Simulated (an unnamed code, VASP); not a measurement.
Al5As in VASP and in the unnamed code

File INCAR:

```
  ALGO = Fast
  EDIFF = 1E-6
  EDIFFG = -0.04
  ENCUT = 600
  GGA = PE
  IBRION = 2
  ISIF = 3
  ISMEAR = 0
  LASPH = T
  LCHARG = F
  LREAL = F
  LWAVE = F
  NELM = 100
  NSW = 90
  PREC = Accurate
  SIGMA = 0.1
```

File KPOINTS:

```
k-points
0
Gamma
  6 6 4
```

POSCAR

```
Al5As
1.0
    4.0864246200      0.0000000000      0.0000000000
   -2.0432123100      3.5389475300      0.0000000000
    0.0000000000      0.0000000000      7.1391072700
Al As
5 1
Direct
    0.3333333300      0.6666666700      0.0000000000
    0.3333333300      0.6666666700      0.2842837800
    0.3333333300      0.6666666700      0.7157162200
    0.6666666700      0.3333333300      0.0000000000
    0.3333333300      0.6666666700      0.5000000000
    0.6666666700      0.3333333300      0.5000000000
```

Input for the unnamed code:

```yaml
crystal:
  lattice:
    - [4.08642462, 0.0, 0.0]
    - [-2.04321231, 3.53894753, 0.0]
    - [0.0, 0.0, 7.13910727]
  atoms:
    - { symbol: Al, position: [0.33333333, 0.66666667, 0.0] }
    - { symbol: Al, position: [0.33333333, 0.66666667, 0.28428378] }
    - { symbol: Al, position: [0.33333333, 0.66666667, 0.71571622] }
    - { symbol: Al, position: [0.66666667, 0.33333333, 0.0] }
    - { symbol: Al, position: [0.33333333, 0.66666667, 0.5] }
    - { symbol: As, position: [0.66666667, 0.33333333, 0.5] }
basis:
  ecutwfc: 420
kpoints:
  mp_grid: { grid: [6, 6, 4] }
hamiltonian:
  xc: pbe
scf:
  occupations: { method: gaussian, width: 0.1 }
  lower_state_search: "off"
output:
  forces: true
  stress: true
  eigenvalues: true
relax:
  adjacent_minimum: "off"
  f_tol: 0.04
  max_steps: 70
  cell: { stress_tol: 0.4 }
```

Alike in both runs: task relaxation of cell and atoms; functional PBE; k mesh 6 × 6 × 4; occupations gaussian, width 0.1 eV; no spin polarisation.

|  | VASP | unnamed code |
| --- | --- | --- |
| version | VASP 6.6.1 | unnamed code |
| potentials or method | VASP PAW PBE potentials, release 64 (Al, As) | scalar-relativistic, plane waves, PAW |
| plane-wave cutoff (eV) | 600 | 420 |
| valence electrons in the cell | 20 | 30 |

|  | VASP | unnamed code | unnamed code less VASP |
| --- | --- | --- | --- |
| gap on the k mesh at the Fermi level, each at its own relaxed structure (eV) | none | none | - |
| relaxed volume (Å³/atom) | 27.86 | 27.91 | +0.049 |
| relaxed length of the cell vector where the two differ most in proportion (Å) | 4.310 | 4.317 | +0.0069 |

A gap of «none» marks a metal or a gap that the smearing closes. VASP's potentials hold 20 valence electrons a cell and the unnamed code's 30, so a difference there can come from the potentials and not from the codes.

Noted on VASP's run: the volume moved by over 15 %.

Run times:

- unnamed code: 90 s of wall time on 1 thread of an Arm Neoverse V1, started by `dft run input.yaml --threads 1 --pin off --max-ram 2560MiB --backend cpu --events-out ev --progress --plain --runs-dir out`.

Each run was timed once on a shared host, so it is rough. The unnamed code's time covers its whole relaxation, of 14 steps. The unnamed code was a development build.
